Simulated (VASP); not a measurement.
Runs of VASP 6.6.1 on FeO. The structure is that of space group Pm-3m (No. 221), or close to it. The cells are those of the table. 

```csv
level,potentials or basis,cell,k mesh,cutoff (eV),grid for exact exchange (PRECFOCK),share of exact exchange,screening parameter,gap on the mesh (eV),pressure (GPa),moment (μB)
PBE,"VASP PAW PBE potentials, release 64 (Fe_sv, O_h)","a = 2.647 Å, 2 atoms",10 × 10 × 10,1340,-,-,-,none,-0.1,4.00
PBE-based screened hybrid with 25 % exact exchange,"VASP PAW PBE potentials, release 64 (Fe_sv, O)","a = 2.618 Å, 2 atoms",5 × 5 × 5,520,Normal,0.25,0.3 1/Å,none,(b),4.00
PBE,"VASP PAW PBE potentials, release 64 (Fe_sv, O_h)","a = 2.577 Å, 2 atoms",10 × 10 × 10,1340,-,-,-,none,19.0,3.99
PBE,"VASP PAW PBE potentials, release 64 (Fe_sv, O_h)","a = 2.595 Å, 2 atoms",10 × 10 × 10,1340,-,-,-,none,(a),4.00
PBEsol-based screened hybrid with 25 % exact exchange,"VASP PAW PBE potentials, release 64 (Fe_sv, O)","a = 2.612 Å, 2 atoms",5 × 5 × 5,520,Normal,0.25,0.207 1/Å,none,-8.0,4.00
```

Alike in all rows: task single point; spin collinear, ferromagnetic start; smearing fermi-dirac 0.05 eV.

**Question.** Estimate the missing entries.

**Answer.** (a) 13.6; (b) -2.0.

Caveats: some runs use coarse meshes; a cell with one magnetic atom can't hold antiferromagnetic order, which such compounds often take; semilocal functionals often make such compounds metallic where correlation or magnetic order opens a gap, which also shifts bond lengths (at least some runs); the PAW data sets were made with another functional, which shifts forces and pressure a little (at least some runs); the cell stands under pressure (at least some runs).

A gap of «none» marks levels without a gap at the run's occupations.

Timing: 5 timed runs behind this (inputs of 2 atoms) took 51 s to 41 min of wall time each (median 2.9 min), on one MPI rank of various AMD EPYC and Intel Xeon processors. Launch command: `mpirun -np 1 vasp_std > vasp.out`. The hosts were shared with other jobs.
